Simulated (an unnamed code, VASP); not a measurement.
Two plane-wave programs on ZnS

```
Zn S
1.0
     3.80764    0.00000    0.00000
    -1.90382    3.29751    0.00000
     0.00000    0.00000   12.46590
Zn S
4 4
Direct
  0.66667 0.33333 0.75007
  0.33333 0.66667 0.25007
  0.00000 0.00000 0.50010
  0.00000 0.00000 0.00010
  0.66667 0.33333 0.93759
  0.33333 0.66667 0.43759
  0.00000 0.00000 0.68724
  0.00000 0.00000 0.18724
```

Alike in both runs: task single point; functional PBE; k mesh 12 × 12 × 2; occupations fermi-dirac, width 0.02 eV; no spin polarisation.

```csv
,VASP,unnamed code
version,VASP 6.6.1,unnamed code
potentials or method,"VASP PAW PBE potentials, release 64 (Zn, S)","plane waves, PAW"
plane-wave cutoff (eV),520,420
valence electrons in the cell,72,72
```

VASP gave:

```
gap on the k mesh at the Fermi level (eV) : 2.19
pressure (GPa)                            : 2.4
```

Task: Which values does the unnamed code return?

Result: gap on the k mesh at the Fermi level (eV): 2.18; pressure (GPa): 2.3.

The functional is the same, so the differences come from potentials, cutoffs and numerics.

Cost of the runs:

- unnamed code: 31 s of wall time on 2 threads of an AMD EPYC 7R13 (Zen 3), started by `dft run input.yaml --threads 2 --pin off --max-ram 29491MiB --backend cpu --events-out ev --progress --plain --runs-dir out`.

Each run was timed once on a shared host, so it is rough. A time includes anything else that the run computed. The unnamed code was a development build. These times show the scale of the cost.
